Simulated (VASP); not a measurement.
# Rb (I4/mmm) in VASP: single point with PBE

Aim: the single point of Rb with PBE.

Program: VASP 6.6.1. These are calculated values, not measurements. Logs are shortened: lines on timing, memory, paths and dates and some standing lists are left out, and cuts for length are marked.

**1. The cell of the first run**

It takes space group I4/mmm (No. 139, tetragonal). Conventional cell: a = 5.108 Å, b = 5.108 Å, c = 7.009 Å, α = 90.00°, β = 90.00°, γ = 90.00°.

**2. Single point, PBE (z stretched by -2 % at fixed volume)**

File INCAR:

```
SYSTEM = Rb
PREC = Accurate ; ENCUT = 520
EDIFF = 1E-6 ; ISMEAR = -1
SIGMA = 0.03 ; LREAL = .FALSE.
LASPH = .TRUE. ; NELM = 60
ALGO = Normal ; ISIF = 2
LWAVE = .FALSE. ; LCHARG = .FALSE.
GGA = PE ; NBANDS = 10
```

File KPOINTS:

```
Automatic mesh
0
G
  11 11 11
  0 0 0
```

File POSCAR:

```
Rb
1.0
    0.0000000000      3.6120790907      3.5042603494
    3.6120790907      0.0000000000      3.5042603494
    3.6120790907      3.6120790907      0.0000000000
Rb
1
Direct
    0.0000000000      0.0000000000      0.0000000000
```

Potentials or basis: VASP PAW PBE potentials, release 64 (Rb_sv).

On the command line:

```bash
$ cat potpaw_PBE.64/Rb_sv/POTCAR > POTCAR
$ mpirun -np 1 vasp_std > vasp.out
```

OUTCAR:

```text
SYSTEM = Rb
   PREC = Accurate
   ENCUT = 520
   EDIFF = 1E-6
   ISMEAR = -1
   LREAL = .FALSE.
   LASPH = .TRUE.
   NELM = 60
   ISIF = 2
   GGA = PE

 ion  position               nearest neighbor table
   1  0.000  0.000  0.000-

  LATTYP: Found a body centered tetragonal cell.
 ALAT       =     5.1082512384
 C/A-ratio  =     1.3719999999

  Lattice vectors:

 A1 = (   0.0000000000,  -3.6120790907,  -3.5042603494)
 A2 = (   0.0000000000,   3.6120790907,  -3.5042603494)
 A3 = (   3.6120790907,   0.0000000000,   3.5042603494)

Analysis of symmetry for initial positions (statically):
=====================================================================
 Subroutine PRICEL returns:
 Original cell was already a primitive cell.

 Routine SETGRP: Setting up the symmetry group for a
 body centered tetragonal supercell.

 Subroutine GETGRP returns: Found 16 space group operations
 (whereof 16 operations were pure point group operations)
 out of a pool of 16 trial point group operations.

The static configuration has the point symmetry D_4h.

Analysis of symmetry for dynamics (positions and initial velocities):
=====================================================================
 Subroutine PRICEL returns:
 Original cell was already a primitive cell.

 Routine SETGRP: Setting up the symmetry group for a
 body centered tetragonal supercell.

 Subroutine GETGRP returns: Found 16 space group operations
 (whereof 16 operations were pure point group operations)
 out of a pool of 16 trial point group operations.

The dynamic configuration has the point symmetry D_4h.

 Subroutine INISYM returns: Found 16 space group operations
 (whereof 16 operations are pure point group operations),
 and found     1 'primitive' translations

----------------------------------------------------------------------------------------

                                     Primitive cell

  volume of cell :      91.4410

  direct lattice vectors                    reciprocal lattice vectors
     0.000000000  3.612079091  3.504260349    -0.138424433  0.138424433  0.142683462
     3.612079091  0.000000000  3.504260349     0.138424433 -0.138424433  0.142683462
     3.612079091  3.612079091  0.000000000     0.138424433  0.138424433 -0.142683462

  length of vectors
     5.032589389  5.032589389  5.108251238     0.242242064  0.242242064  0.242242064

  position of ions in fractional coordinates (direct lattice)
     0.000000000  0.000000000  0.000000000

  ion indices of the primitive-cell ions
   primitive index   ion index
                 1           1

----------------------------------------------------------------------------------------

 KPOINTS: Automatic mesh

Automatic generation of k-mesh.
 Grid dimensions read from file:
 generate k-points for:   11   11   11

 Generating k-lattice:

  Cartesian coordinates                     Fractional coordinates (reciprocal lattice)
    -0.012584039  0.012584039  0.012971224     0.090909091  0.000000000  0.000000000
     0.012584039 -0.012584039  0.012971224     0.000000000  0.090909091  0.000000000
     0.012584039  0.012584039 -0.012971224     0.000000000  0.000000000  0.090909091

  Length of vectors
     0.022022006  0.022022006  0.022022006

  Shift w.r.t. Gamma in fractional coordinates (k-lattice)
     0.000000000  0.000000000  0.000000000

 Subroutine IBZKPT returns following result:
 ===========================================

 Found    126 irreducible k-points:

 Following reciprocal coordinates:
            Coordinates               Weight
  0.000000  0.000000  0.000000      1.000000
  0.090909  0.000000  0.000000      8.000000
  0.181818 -0.000000  0.000000      8.000000
  0.272727  0.000000  0.000000      8.000000
  0.363636  0.000000  0.000000      8.000000
  0.454545 -0.000000  0.000000      8.000000
[... 16 lines left out ...]
 -0.272727  0.181818  0.000000      8.000000
 -0.181818  0.181818  0.000000      4.000000
 [... further k-points ...]
   k-points           NKPTS =    126   k-points in BZ     NKDIM =    126   number of bands    NBANDS=     10
   number of dos      NEDOS =    301   number of ions     NIONS =      1
   total plane-waves  NPLWV =  64000
   dimension x,y,z NGX =    40 NGY =   40 NGZ =   40
   dimension x,y,z NGXF=    80 NGYF=   80 NGZF=   80
   ions per type =               1
   NGX,Y,Z   is equivalent  to a cutoff of  13.21, 13.21, 13.02 a.u.
   NGXF,Y,Z  is equivalent  to a cutoff of  26.43, 26.43, 26.04 a.u.
 SYSTEM =  Rb
   PREC   = accura    normal or accurate (medium, high low for compatibility)
   ISTART =      0    job   : 0-new  1-cont  2-samecut
   ICHARG =      2    charge: 1-file 2-atom 10-const
   ISPIN  =      1    spin polarized calculation?
   LNONCOLLINEAR =      F non collinear calculations
   LSORBIT =      F    spin-orbit coupling
   LASPH  =      T    aspherical Exc in radial PAW
   ENCUT  =  520.0 eV  38.22 Ry    6.18 a.u.   9.36  9.36  9.50*2*pi/ulx,y,z
   NELM   =     60;   NELMIN=  2; NELMDL= -5     # of ELM steps
   EDIFF  = 0.1E-05   stopping-criterion for ELM
   LREAL  =      F    real-space projection
[... 7 lines left out ...]
   TEBEG  =    0.0;   TEEND  =   0.0 temperature during run
   PSTRESS=    0.0 pullay stress
   NELECT =       9.0000    total number of electrons
   NUPDOWN=      -1.0000    fix difference up-down
   EMIN   =  10.00;   EMAX   =-10.00  energy-range for DOS
   EFERMI =   0.00;   METHOD = LEGACY
   ISMEAR =    -1;   SIGMA  =   0.03  broadening in eV -4-tet -1-fermi 0-gaus
   EFERMI_NEDOS =   21; number of points for ismear=-14 and -15
   IALGO  =     38    algorithm
   IMIX   =      4    mixing-type and parameters
     AMIX     =   0.40;   BMIX     =  1.00
     AMIX_MAG =   1.60;   BMIX_MAG =  1.00
  volume/ion in A,a.u.               =      91.44       617.07
  Fermi-wavevector in a.u.,A,eV,Ry     =   0.755861  1.428371  7.773364  0.571326
  Thomas-Fermi vector in A             =   1.853851
   LORBIT       =      0    0 simple, 1 ext, 2 COOP (PROOUT), +10 PAW based schemes
   GGA     = PE    functional components
   LHFCALC =     F    Hartree Fock is set to
   AEXX    =    0.0000 exact exchange contribution
   IVDW    =     0    specifies the selected vdW correction
   LEPSILON=     F    determine dielectric tensor
   LRPA    =     F    only Hartree local field effects (RPA)
 non-spin polarized calculation
  energy-cutoff  :      520.00
  volume of cell :       91.44
 maximum number of plane-waves:      2505
 NGX is ok and might be reduce to    40
   NGX = 19   NGY = 19   NGZ = 19

 number of electron       9.0000000 magnetization

 Free energy of the ion-electron system (eV)
  ---------------------------------------------------
  ext. energy  EPLUGINS =         0.00000000
  ---------------------------------------------------
  free energy    TOTEN  =        -0.93738392 eV

  energy without entropy =       -0.93444789  energy(sigma->0) =       -0.93591590

 E-fermi :   0.0260     XC(G=0):  -5.4541

 val. band max:        0.0195683375   @ k =  -0.2727   0.2727   0.0909
 cond. band min:       0.0289287611   @ k =   0.4545   0.2727   0.0000
 fundamental gap:      0.0093604236
 Fermi energy:         0.0260125904

 k-point     1 :       0.0000    0.0000    0.0000
  band No.  band energies     occupation
      1     -28.8999      2.00000
      2     -12.9438      2.00000
      3     -12.9438      2.00000
      4     -12.9435      2.00000
      5      -1.9654      2.00000
      6       3.5593      0.00000
      7       3.5593      0.00000
      8       3.6598      0.00000
      9       4.8082      0.00000
     10       5.0171      0.00000

 k-point     2 :       0.0909    0.0000    0.0000
  band No.  band energies     occupation
      1     -28.8996      2.00000
      2     -12.9512      2.00000
      3     -12.9450      2.00000
      4     -12.9445      2.00000
      5      -1.8734      2.00000
      6       3.3291      0.00000
      7       3.5955      0.00000
      8       3.6723      0.00000
      9       4.7094      0.00000
     10       4.8979      0.00000

 k-point     3 :       0.1818   -0.0000    0.0000
  band No.  band energies     occupation
      1     -28.8989      2.00000
      2     -12.9713      2.00000
      3     -12.9481      2.00000
      4     -12.9468      2.00000
      5      -1.6043      2.00000
      6       2.7777      0.00000
      7       3.6363      0.00000
      8       3.7403      0.00000
      9       4.6063      0.00000
     10       4.7372      0.00000

 k-point     4 :       0.2727    0.0000    0.0000
  band No.  band energies     occupation
      1     -28.8978      2.00000
      2     -12.9972      2.00000
      3     -12.9523      2.00000
      4     -12.9498      2.00000
      5      -1.1780      2.00000
      6       2.1395      0.00000
      7       3.5503      0.00000
      8       3.6982      0.00000
      9       4.7860      0.00000
     10       4.8407      0.00000
[... 222 lines left out ...]
 k-point    22 :      -0.3636    0.1818    0.0000
  band No.  band energies     occupation
      1     -28.8959      2.00000
      2     -13.0218      2.00000
      3     -12.9754      2.00000
      4     -12.9610      2.00000
      5       0.0314      0.90967
      6       1.2392      0.00000
      7       2.6043      0.00000
      8       3.5512      0.00000
      9       4.8800      0.00000
     10       5.1073      0.00000

 k-point    23 :      -0.2727    0.1818    0.0000
  band No.  band energies     occupation
      1     -28.8966      2.00000
      2     -13.0078      2.00000
      3     -12.9734      2.00000
      4     -12.9562      2.00000
      5      -0.5579      2.00000
      6       1.8744      0.00000
      7       2.6362      0.00000
      8       3.6870      0.00000
      9       4.5520      0.00000
     10       5.5005      0.00000

 k-point    24 :      -0.1818    0.1818    0.0000
  band No.  band energies     occupation
      1     -28.8975      2.00000
      2     -12.9919      2.00000
      3     -12.9658      2.00000
      4     -12.9516      2.00000
      5      -1.0525      2.00000
      6       2.3340      0.00000
      7       2.9297      0.00000
      8       3.8989      0.00000
      9       4.1376      0.00000
     10       5.3133      0.00000

 [... further k-points ...]
[... 5 lines left out ...]
  --------------------------------------------------------------------------------------
  -------------------------------------------------------------------------------------
  Total       -0.0031259     -0.0031259      0.0009715      0.0000000      0.0000000      0.0000000
  in kB       -0.0547711     -0.0547711      0.0170214      0.0000000      0.0000000      0.0000000
  external PRESSURE =      -0.0308403 kB  Pullay stress =       0.0000000 kB

 VOLUME and BASIS-vectors are now :
 -----------------------------------------------------------------------------
  energy-cutoff  :      520.00
  volume of cell :       91.44
      direct lattice vectors                 reciprocal lattice vectors
     0.000000000  3.612079091  3.504260349    -0.138424433  0.138424433  0.142683462
     3.612079091  0.000000000  3.504260349     0.138424433 -0.138424433  0.142683462
     3.612079091  3.612079091  0.000000000     0.138424433  0.138424433 -0.142683462

 POSITION                                       TOTAL-FORCE (eV/Angst)
 -----------------------------------------------------------------------------------
      0.00000      0.00000      0.00000         0.000000     -0.000000      0.000000
 -----------------------------------------------------------------------------------
    total drift:                               -0.000000     -0.000000     -0.000000

  FREE ENERGIE OF THE ION-ELECTRON SYSTEM (eV)
  ---------------------------------------------------
  free  energy   TOTEN  =        -0.9373839198 eV

  energy  without entropy=       -0.9344478886  energy(sigma->0) =       -0.93591590
```

Run time: 67 s. Hardware: 1 thread of AMD EPYC 7R13 (Zen 3), shared host; peak memory 0.27 GiB.

What came out:

| Property | Result |
| --- | --- |
| Free energy | -0.9374 eV |
| Pressure | 0.0 GPa |
| Band gap on the k mesh | zero (an odd number of electrons rules out a gap without spin polarisation) |
